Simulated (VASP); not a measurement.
Here is a VASP 6.6.1 calculation.

INCAR

```
PREC     = Accurate       # precision mode
ENCUT    = 520            # plane-wave cutoff, eV
EDIFF    = 1E-6           # SCF threshold, eV
ISMEAR   = 0              # smearing method
SIGMA    = 0.03           # smearing width, eV
LREAL    = Auto         
LASPH    = True           # aspherical terms in the spheres
NELM     = 120            # most SCF steps
ALGO     = Normal         # electronic algorithm
ISIF     = 2              # what is computed and relaxed
LWAVE    = False          # write WAVECAR
LCHARG   = False          # write CHGCAR
GGA      = PE             # functional
IVDW     = 12             # dispersion correction
NBANDS   = 152            # bands
GGA_COMPAT= False        
NELMDL   = -8
```

KPOINTS

```
Automatic mesh
0
Gamma
  1 1 1
```

The input POSCAR:

```
Si48H20CO
1.0
    7.6805938572      7.6805938572      0.0000000000
   -7.6805938572      7.6805938572      0.0000000000
    0.0000000000      0.0000000000     23.4276500000
Si H O C
48 20 1 1
Direct
    0.6840152372      0.3149178076      0.4107913016
    0.8152328276      0.6871979989      0.4088243834
    0.0415818377      0.9589506281      0.4435223227
    0.3134523949      0.1844124056      0.4089175518
    0.9603910571      0.5401769046      0.4379237730
    0.1946158412      0.8059790068      0.4180560310
    0.4585110738      0.0379956244      0.4384910642
    0.5372261859      0.4631507781      0.4388337551
    0.8738047354      0.3882606090      0.3771490533
    0.8917811499      0.8765455464      0.3790246639
    0.1239674110      0.1084630624      0.3788618025
    0.3884091480      0.3746745083      0.3764177250
    0.1118274343      0.6271956736      0.3760978439
    0.3727541371      0.8882161959      0.3755587026
    0.6104644326      0.1248623822      0.3776966266
    0.6254083341      0.6117265195      0.3761620920
   -0.0000567291      0.2483351181      0.3254035378
    0.0004978042      0.7504870157      0.3124044660
    0.2496124482     -0.0000742837      0.3121332432
    0.5005055584      0.2502440717      0.3117967703
    0.2494456572      0.5000293689      0.3243289952
    0.4999909346      0.7504721079      0.3240739169
    0.7513480467      0.0001605743      0.3255624275
    0.7499233432      0.4998841567      0.3115506317
    0.8731036512      0.1267383235      0.2650040795
    0.8770340708      0.6245608388      0.2564448707
    0.1231465224      0.8768942647      0.2560654425
    0.3758626876      0.1234098393      0.2564050030
    0.1260450001      0.3722493032      0.2650653696
    0.3731760258      0.6266267421      0.2645300152
    0.6278697533      0.8740292426      0.2650144852
    0.6239675599      0.3761936032      0.2557633197
    0.7515786423      0.2484249194      0.2022647169
    0.7489180206      0.7513708802      0.2024972525
   -0.0043788847      0.0042918663      0.2025850850
    0.2486791369      0.2511953450      0.2024925888
    0.0039020257      0.4960987125      0.2028814719
    0.2509751586      0.7489803310      0.2024247437
    0.5039349000     -0.0038591282      0.2028663177
    0.4959824795      0.5039434435      0.2025449805
    0.8750000000      0.3750000000      0.1455075500
    0.8750000000      0.8750000000      0.1455075500
    0.1250000000      0.1250000000      0.1455075500
    0.3750000000      0.3750000000      0.1455075500
    0.1250000000      0.6250000000      0.1455075500
    0.3750000000      0.8750000000      0.1455075500
    0.6250000000      0.1250000000      0.1455075500
    0.6250000000      0.6250000000      0.1455075500
    0.9516281900      0.2983718100      0.1067115100
    0.7983718100      0.4516281900      0.1067115100
    0.9516281900      0.7983718100      0.1067115100
    0.7983718100      0.9516281900      0.1067115100
    0.2016281900      0.0483718100      0.1067115100
    0.0483718100      0.2016281900      0.1067115100
    0.4516281900      0.2983718100      0.1067115100
    0.2983718100      0.4516281900      0.1067115100
    0.2016281900      0.5483718100      0.1067115100
    0.0483718100      0.7016281900      0.1067115100
    0.4516281900      0.7983718100      0.1067115100
    0.2983718100      0.9516281900      0.1067115100
    0.7016281900      0.0483718100      0.1067115100
    0.5483718100      0.2016281900      0.1067115100
    0.7016281900      0.5483718100      0.1067115100
    0.5483718100      0.7016281900      0.1067115100
    0.3264418163      0.6862658860      0.4838468694
    0.1296843070      0.6313331705      0.5256779148
    0.1214296831      0.7916652782      0.5444897674
    0.2404940199      0.6969200610      0.5753450500
    0.2640628495      0.7499276482      0.4906378258
    0.1828684317      0.7131906474      0.5377769596
```

Potentials or basis: VASP PAW PBE potentials, release 64 (Si, H, O, C).

The run is started by

```sh
$ cat potpaw_PBE.64/Si/POTCAR potpaw_PBE.64/H/POTCAR potpaw_PBE.64/O/POTCAR potpaw_PBE.64/C/POTCAR > POTCAR
$ mpirun -np 1 vasp_gam > vasp.out
```

Task: Predict the largest force.

Result: 0.329 eV/Å.

Task: Predict the dispersion energy per atom.

Result: -0.184 eV.

Forces in eV/Å, atoms in the order of the input:
```
Si   0.003  0.000 -0.011
Si  -0.003 -0.003 -0.005
Si   0.001  0.000 -0.011
Si  -0.003  0.001 -0.006
Si   0.002  0.000 -0.005
Si   0.002  0.010  0.008
Si   0.003 -0.001 -0.005
Si  -0.008  0.000 -0.003
Si  -0.003 -0.003 -0.004
Si   0.002 -0.003 -0.002
Si   0.003  0.003 -0.004
Si   0.004 -0.003 -0.001
Si  -0.002  0.003 -0.001
Si  -0.004 -0.002  0.001
Si  -0.005  0.002 -0.002
Si   0.005  0.003  0.000
Si   0.002 -0.003  0.000
Si   0.002  0.001 -0.002
Si   0.001  0.002 -0.001
Si   0.000  0.000  0.004
Si  -0.001  0.001  0.003
Si  -0.001 -0.001  0.003
Si   0.003  0.002 -0.002
Si   0.000 -0.002  0.006
Si   0.001  0.000 -0.003
Si  -0.001 -0.001  0.002
Si  -0.001  0.000  0.001
Si  -0.002  0.001  0.002
Si  -0.001  0.002 -0.003
Si   0.000  0.000 -0.001
Si   0.000 -0.002 -0.002
Si   0.000 -0.001  0.001
Si  -0.001  0.000  0.001
Si   0.001  0.000  0.000
Si   0.006  0.000 -0.002
Si   0.001  0.001  0.000
Si  -0.003  0.001  0.001
Si   0.000  0.000  0.002
Si  -0.004 -0.001  0.001
Si   0.004  0.001 -0.001
Si   0.313  0.017 -0.060
Si  -0.318 -0.003 -0.084
Si  -0.317  0.002 -0.071
Si  -0.320 -0.020 -0.071
Si   0.320 -0.020 -0.050
Si   0.317  0.018 -0.043
Si   0.313 -0.015 -0.065
Si  -0.317  0.019 -0.059
H   -0.281 -0.013 -0.013
H    0.255  0.022  0.085
H   -0.257  0.034  0.084
H    0.283 -0.031 -0.018
H   -0.257 -0.034  0.084
H    0.283  0.031 -0.018
H   -0.255  0.021  0.084
H    0.290 -0.027 -0.013
H   -0.289  0.030 -0.014
H    0.257 -0.037  0.083
H   -0.288 -0.030 -0.014
H    0.257  0.036  0.083
H   -0.281  0.016 -0.013
H    0.255 -0.022  0.084
H   -0.255 -0.022  0.085
H    0.289  0.030 -0.012
H    0.076  0.028 -0.021
H    0.005 -0.026 -0.007
H   -0.024  0.003  0.006
H    0.013  0.005  0.019
O   -0.036  0.011 -0.066
C   -0.035 -0.033  0.057
```

Caveat: the k points lie up to 0.58 Å⁻¹ apart; there is no dipole correction, which matters where the two faces differ.

The PBE+D3(BJ) single point behind this (70 atoms in its input) needed 19 min of wall time on one MPI rank of virtual AMD Turin. The host was shared with other jobs.
